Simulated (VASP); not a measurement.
# Al16BO24 (a cell with a defect) in VASP: further runs, part 2 of 2

VASP 6.6.1. Earlier steps stand in the parts before.

## 3. Single point, PBE

Input file INCAR:

```
SYSTEM = Al16BO24
PREC = Accurate ; ENCUT = 520
EDIFF = 1E-6 ; ISMEAR = -1
SIGMA = 0.01 ; LREAL = Auto
LASPH = .True. ; NELM = 120
ALGO = Normal ; ISIF = 2
LWAVE = .False. ; LCHARG = .False.
GGA = PE ; NELECT = 194.0
NBANDS = 124 ; GGA_COMPAT = .False.
```

Input file KPOINTS:

```
Automatic mesh
0
Gamma
  1 1 1
  0 0 0
```

Input file POSCAR:

```
Al16BO24
1.0
    2.4039417600      1.3879164200      4.3742070900
   -4.8078835200      2.7758328500      8.7484141900
    0.0000000000     -5.5516656900      8.7484141900
Al O B
16 24 1
Direct
    0.6342313474      0.3264800853      0.3281948785
    0.8414545508      0.4367883966      0.4320710759
    0.1653789861      0.0706482280      0.0627579004
    0.3787938757      0.1529723865      0.1792932196
    0.6546311337      0.3130225833      0.8128080690
    0.8793397096      0.4115479173      0.9332974172
    0.1541603850      0.0758108190      0.5724692496
    0.3545464313      0.1785348935      0.6826713004
    0.6477634007      0.8258368725      0.3308640473
    0.8589733215      0.9350336420      0.4216315260
    0.1405292479      0.6109651191      0.0851315488
    0.3706091639      0.6824780243      0.1867443973
    0.6481314820      0.8273108778      0.8152972983
    0.8533386296      0.9295045000      0.9190191027
    0.1264858570      0.5744391731      0.5799724091
    0.3396115293      0.6806902297      0.6720056514
    0.4472896479      0.0264717860      0.3776729394
    0.9506029920      0.1372924753      0.2695231572
    0.0561412427      0.4053364167      0.2150739183
    0.7540757463      0.2181515364      0.0340390293
    0.2441162266      0.2895935781      0.4608680402
    0.5598517089      0.4872985988      0.1219494969
    0.4610946431      0.0086109964      0.8750736778
    0.9663504856      0.1222128791      0.7693325696
    0.0087463349      0.3841394393      0.7188844357
    0.7506205885      0.2223902002      0.5316101199
    0.3061387870      0.2566263948      0.8978984515
    0.5362866475      0.4854930153      0.6238515966
    0.4484537348      0.5245380114      0.3840757467
    0.9493427829      0.6354631404      0.2854335951
    0.0555507379      0.8778165530      0.2282644302
    0.7522420502      0.7236071888      0.0445779181
    0.2471396728      0.7883007906      0.4657237277
    0.5636314716      0.9751794552      0.1197297492
    0.3631256668      0.5212310041      0.9154152110
    0.9294790721      0.6252723353      0.7794935784
    0.0613553365      0.8695707036      0.7241875192
    0.7360574913      0.7201273339      0.5399807112
    0.2500719529      0.7942813911      0.9622851313
    0.5633710939      0.9817736389      0.6144068646
    1.1873281221      0.4068307078      0.0527326853
```

Potentials or basis: VASP PAW PBE potentials, release 64 (Al, O, B).

The run is started by

```console
> cat potpaw_PBE.64/Al/POTCAR potpaw_PBE.64/O/POTCAR potpaw_PBE.64/B/POTCAR > POTCAR
> mpirun -np 1 vasp_gam > vasp.out
```

OUTCAR:

```text
SYSTEM = Al16BO24
   PREC = Accurate
   ENCUT = 520
   EDIFF = 1E-6
   ISMEAR = -1
   LREAL = Auto
   LASPH = .True.
   NELM = 120
   ISIF = 2
   GGA = PE
   NELECT = 194.0

 ion  position               nearest neighbor table
   1  0.634  0.326  0.328-  21 1.80  18 1.86  22 1.91  29 1.99  26 2.02  19 2.20   2 2.78   8 2.83
                            12 2.83   4 3.00  10 3.19   2 3.22   6 3.22
   2  0.841  0.437  0.432-  21 1.83  28 1.83  30 1.91  29 1.94  19 1.99  26 2.06   1 2.78  11 2.83
                            15 2.85   7 2.88   5 3.07   9 3.18   1 3.22
   3  0.165  0.071  0.063-  23 1.86  20 1.86  31 1.88  27 1.90  34 2.00  18 2.10   4 2.68   6 2.72
                            14 2.75  10 2.86   8 3.09  12 3.12   4 3.23
   4  0.379  0.153  0.179-  17 1.82  34 1.82  20 1.87  18 1.92  41 2.05  19 2.28   9 2.64  27 2.65
                             3 2.68   5 2.93   1 3.00   3 3.23   7 3.25
   5  0.655  0.313  0.813-  27 1.78  24 1.81  28 1.88  25 1.88  20 2.17  35 2.27  41 2.49   8 2.78
                             6 2.90   4 2.93  16 2.93   2 3.07  14 3.12   6 3.13
   6  0.879  0.412  0.933-  27 1.82  36 1.92  22 1.94  20 1.96  25 2.07  35 2.31  41 2.48   3 2.72
                            15 2.82   5 2.90  11 3.04   5 3.13   1 3.22  13 3.36
   7  0.154  0.076  0.572-  17 1.86  26 1.88  24 1.91  37 1.94  40 1.96  21 2.03   8 2.74  14 2.78
                            10 2.82   2 2.88   4 3.25   8 3.25  16 3.25
   8  0.355  0.179  0.683-  26 1.86  23 1.88  25 1.92  24 1.97  40 2.02  21 2.16  27 2.62   7 2.74
                             5 2.78  13 2.80   1 2.83   3 3.09  15 3.21   7 3.25
   9  0.648  0.826  0.331-  30 1.81  33 1.85  17 1.94  34 1.96  38 1.99  31 1.99   4 2.64  10 2.67
                            16 2.75  12 2.88   2 3.18  10 3.23  11 3.25
  10  0.859  0.935  0.422-  33 1.83  40 1.83  18 1.90  31 1.94  17 1.99  38 2.12   9 2.67   7 2.82
                             3 2.86  15 2.88   1 3.19  13 3.19   9 3.23
  11  0.141  0.611  0.085-  39 1.79  32 1.82  30 1.82  35 1.90  19 1.91  22 1.93  41 2.19  12 2.53
                            14 2.63   2 2.83   6 3.04  12 3.21   9 3.25  13 3.31
  12  0.371  0.682  0.187-  32 1.79  31 1.84  29 1.84  22 2.01  30 2.04  39 2.21  11 2.53   1 2.83
                             9 2.88  13 2.95   3 3.12  15 3.16  11 3.21
  13  0.648  0.827  0.815-  39 1.82  23 1.85  36 1.85  40 1.88  37 1.99  32 2.23  14 2.70  16 2.77
                             8 2.80  12 2.95  10 3.19  14 3.24  11 3.31   6 3.36
  14  0.853  0.930  0.919-  39 1.86  24 1.87  34 1.89  23 1.93  37 1.95  32 1.96  11 2.63  13 2.70
                             3 2.75   7 2.78   5 3.12  13 3.24
  15  0.126  0.574  0.580-  38 1.82  25 1.86  29 1.88  36 1.95  28 1.99  33 2.11  16 2.67   6 2.82
                             2 2.85  10 2.88  12 3.16   8 3.21  16 3.22
[... 261 lines left out ...]
  ---------------------------------------------------
  ext. energy  EPLUGINS =         0.00000000
  ---------------------------------------------------
  free energy    TOTEN  =      -305.07051729 eV

  energy without entropy =     -305.07051729  energy(sigma->0) =     -305.07051729

 E-fermi :   9.1993     XC(G=0): -11.6160

 val. band max:        8.9065291735   @ k =   0.0000   0.0000   0.0000
 cond. band min:      10.9831904736   @ k =   0.0000   0.0000   0.0000
 fundamental gap:      2.0766613002
 Fermi energy:         9.1993175453

 k-point     1 :       0.0000    0.0000    0.0000
  band No.  band energies     occupation
      1     -13.8028      2.00000
      2     -12.7470      2.00000
      3     -12.5724      2.00000
      4     -11.9911      2.00000
      5     -11.9635      2.00000
      6     -11.8670      2.00000
[... 101 lines left out ...]
    108      15.4135      0.00000
    109      15.4825      0.00000
 [bands above 109 left out]

------------------------ aborting loop because EDIFF is reached ----------------------------------------

  FORCE on cell =-STRESS in cart. coord.  units (eV):
  Direction    XX          YY          ZZ          XY          YZ          ZX
  --------------------------------------------------------------------------------------
  -------------------------------------------------------------------------------------
  Total       14.2751346      0.0980009     12.7890179     -7.2401148     -3.0803959     -8.4501972
  in kB       65.2969592      0.4482731     58.4992014    -33.1175499    -14.0902691    -38.6526779
  external PRESSURE =      41.4148112 kB  Pullay stress =       0.0000000 kB

 VOLUME and BASIS-vectors are now :
 -----------------------------------------------------------------------------
  energy-cutoff  :      520.00
  volume of cell :      350.27
      direct lattice vectors                 reciprocal lattice vectors
     2.403941760  1.387916420  4.374207090     0.207991728  0.120084080  0.076204287
    -4.807883520  2.775832850  8.748414190    -0.103995864  0.060042040  0.038102144
     0.000000000 -5.551665690  8.748414190    -0.000000000 -0.120084080  0.038102144

 POSITION                                       TOTAL-FORCE (eV/Angst)
 -----------------------------------------------------------------------------------
     -0.04502     -0.03551      8.50163         0.004002     -0.011310     -0.009042
     -0.07722     -0.01839     11.28184         0.002087      0.000200     -0.001532
      0.05789      0.07723      1.89049        -0.002025     -0.010942      0.002244
      0.17513     -0.04502      4.56372        -0.014978     -0.004595     -0.010526
      0.06872     -2.73497     12.71273         0.010433      0.014094     -0.000072
      0.13521     -2.81852     15.61168        -0.017354      0.006648     -0.018916
[... 33 lines left out ...]
     -3.36594      0.09617     16.42835         0.004868     -0.006068      0.000354
     -1.50567      1.09654      4.83986         0.018145      0.016881     -0.089901
 -----------------------------------------------------------------------------------
    total drift:                                0.015098      0.000026     -0.000536

  FREE ENERGIE OF THE ION-ELECTRON SYSTEM (eV)
  ---------------------------------------------------
  free  energy   TOTEN  =      -305.0705172886 eV

  energy  without entropy=     -305.0705172886  energy(sigma->0) =     -305.07051729
```

OSZICAR:

```text
N       E                     dE             d eps       ncg     rms          rms(c)
DAV:   1     0.193298195566E+04    0.19330E+04   -0.11622E+05   248   0.158E+03
DAV:   2    -0.150593663486E+03   -0.20836E+04   -0.19995E+04   360   0.378E+02
DAV:   3    -0.334730925924E+03   -0.18414E+03   -0.18280E+03   296   0.120E+02
DAV:   4    -0.337888605905E+03   -0.31577E+01   -0.31523E+01   288   0.173E+01
DAV:   5    -0.337924996512E+03   -0.36391E-01   -0.36362E-01   288   0.193E+00    0.354E+01
DAV:   6    -0.305133289697E+03    0.32792E+02   -0.13561E+02   280   0.328E+01    0.122E+01
DAV:   7    -0.305076341838E+03    0.56948E-01   -0.38065E+00   296   0.589E+00    0.685E+00
DAV:   8    -0.305051719484E+03    0.24622E-01   -0.51439E-01   288   0.289E+00    0.205E+00
DAV:   9    -0.305063042938E+03   -0.11323E-01   -0.94003E-02   296   0.137E+00    0.617E-01
DAV:  10    -0.305070370674E+03   -0.73277E-02   -0.45602E-02   296   0.810E-01    0.406E-01
DAV:  11    -0.305070214997E+03    0.15568E-03   -0.77454E-03   296   0.372E-01    0.146E-01
DAV:  12    -0.305070477155E+03   -0.26216E-03   -0.12411E-03   280   0.124E-01    0.629E-02
DAV:  13    -0.305070518890E+03   -0.41735E-04   -0.20817E-04   288   0.527E-02    0.152E-02
DAV:  14    -0.305070517571E+03    0.13190E-05   -0.32564E-05   288   0.208E-02    0.944E-03
DAV:  15    -0.305070517849E+03   -0.27833E-06   -0.12019E-05   280   0.136E-02    0.499E-03
DAV:  16    -0.305070517289E+03    0.56047E-06   -0.21022E-06   192   0.642E-03
   1 F= -.30507052E+03 E0= -.30507052E+03  d E =-.116580E-12
```

Run time: 2.7 min. Hardware: 1 thread of Intel Xeon (Emerald Rapids), shared host; peak memory 0.52 GiB.

Results:

```
Free energy   : -305.0705 eV
Largest force : 0.109 eV/Å
```

Forces on the atoms (eV/Å):
```
Al   0.004 -0.011 -0.009
Al   0.002  0.000 -0.002
Al  -0.002 -0.011  0.002
Al  -0.015 -0.005 -0.011
Al   0.010  0.014  0.000
Al  -0.017  0.007 -0.019
Al   0.002  0.002 -0.005
Al  -0.004 -0.004  0.015
Al   0.009 -0.007  0.001
Al  -0.005  0.001  0.005
Al  -0.016  0.003  0.014
Al  -0.023  0.003  0.003
Al  -0.006  0.003 -0.008
Al  -0.012  0.009  0.021
Al   0.002  0.009 -0.006
Al   0.016 -0.018  0.016
O   -0.012  0.010  0.002
O    0.011  0.010  0.013
O   -0.010 -0.092  0.057
O   -0.001 -0.005  0.007
O   -0.002  0.002  0.000
O    0.015  0.005  0.000
O   -0.009 -0.008  0.010
O    0.000 -0.004 -0.001
O    0.005  0.001  0.002
O    0.001 -0.001  0.001
O    0.006  0.002 -0.011
O    0.000  0.005 -0.003
O    0.002  0.000  0.000
O   -0.005 -0.002 -0.005
O    0.007  0.002 -0.008
O    0.014 -0.004 -0.016
O   -0.006  0.004 -0.011
O    0.004  0.006 -0.007
O    0.004  0.064  0.016
O   -0.005 -0.007  0.002
O   -0.005  0.001  0.006
O    0.006  0.002  0.008
O    0.012  0.004  0.010
O    0.005 -0.006  0.000
B    0.018  0.017 -0.090
```

Caveat: the k points lie up to 1.22 Å⁻¹ apart, too coarse for converged energies, forces and pressures; the cell carries a net charge on a neutralising background, which shifts energy and pressure; the cell is charged against a uniform background, so pressure and absolute levels hang on convention.
